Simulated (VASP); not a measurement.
Here is a VASP 6.6.1 calculation.

INCAR

```
SYSTEM = SiO2
ALGO = Normal
EDIFF = 1E-7
ENCUT = 520
GGA = PE
ISIF = 2
ISMEAR = -1
LASPH = .True.
LCHARG = .False.
LREAL = .False.
LWAVE = .False.
NBANDS = 44
NELM = 100
PREC = Accurate
SIGMA = 0.05
```

File KPOINTS:

```
k-points
0
Gamma
  6 6 6
  0 0 0
```

The input POSCAR:

```
SiO2
1.0
   -2.6233364600      4.7767535050      4.4416747250
    2.6233364600     -4.7767535050      4.4416747250
    2.6233364600      4.7767535050     -4.4416747250
Si O
4 8
Direct
    0.2603409800      0.8449448900      0.4153960900
    0.0704512000      0.1550551100      0.9153960900
    0.7396590200      0.1550551100      0.5846039100
    0.9295488000      0.8449448900      0.0846039100
    0.5000000000      0.0000000000      0.5000000000
    0.0000000000      0.0000000000      0.0000000000
    0.7931754100      0.0000000000      0.2931754100
    0.2068245900      0.5000000000      0.2068245900
    0.2068245900      0.0000000000      0.7068245900
    0.7931754100      0.5000000000      0.7931754100
    0.8693111300      0.1193111300      0.7500000000
    0.1306888700      0.8806888700      0.2500000000
```

Potentials or basis: VASP PAW PBE potentials, release 64 (Si, O).

Launch:

```console
$ cat potpaw_PBE.64/Si/POTCAR potpaw_PBE.64/O/POTCAR > POTCAR
$ mpirun -np 1 vasp_std > vasp.out
```

Task: What does it give for the pressure?

Result: 3.5 GPa.

Task: What does it give for the largest force?

Result: 0.292 eV/Å.

Task: Estimate the band gap on the k mesh.

Result: 5.49 eV.

Forces on the atoms (eV/Å):
```
Si   0.000 -0.046 -0.016
Si   0.000 -0.046  0.016
Si   0.000  0.046  0.016
Si   0.000  0.046 -0.016
O    0.000  0.000  0.000
O    0.000  0.000  0.000
O    0.000 -0.292  0.000
O    0.000  0.292  0.000
O    0.000  0.292  0.000
O    0.000 -0.292  0.000
O    0.000  0.000 -0.241
O    0.000  0.000  0.241
```

Caveat: the cell stands under pressure. A k mesh can miss the band edges.

Timing: the PBE single point behind this (12 atoms in its input) took 7.8 min on one MPI rank of AMD EPYC 9R45 (Zen 5). The host was shared, so the time is rough.
